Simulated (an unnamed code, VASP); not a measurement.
## Two plane-wave programs on La

```xyz
2
Lattice="-3.2528 3.2539 1.8998 3.2539 -3.2528 1.8998 3.2570 3.2570 -1.8978" Properties=species:S:1:pos:R:3 pbc="T T T"
La    6.5096    0.0056    0.0020
La    0.0038    3.2544    0.9509
```

Alike in both runs: task single point; functional revPBE; k mesh 11 × 11 × 8; occupations fermi-dirac, width 0.1 eV; no spin polarisation.

|  | VASP | unnamed code |
| --- | --- | --- |
| version | VASP 6.6.1 | unnamed code |
| potentials or method | VASP PAW PBE potentials, release 64 (La) | plane waves (420 eV) with PAW, scalar-relativistic |
| plane-wave cutoff (eV) | 520 | 420 |
| valence electrons in the cell | 22 | 22 |

```tsv
	VASP	unnamed code	unnamed code less VASP
pressure (GPa)	-1.6	-1.6	+0.01
traceless stress, the component that is largest in VASP (GPa)	-0.36	-0.38	-0.012
```

VASP's potentials were made for PBE, not for revPBE. With one functional, cell and mesh, what is left measures potentials, basis and numerics.

Spin-orbit coupling is off throughout.
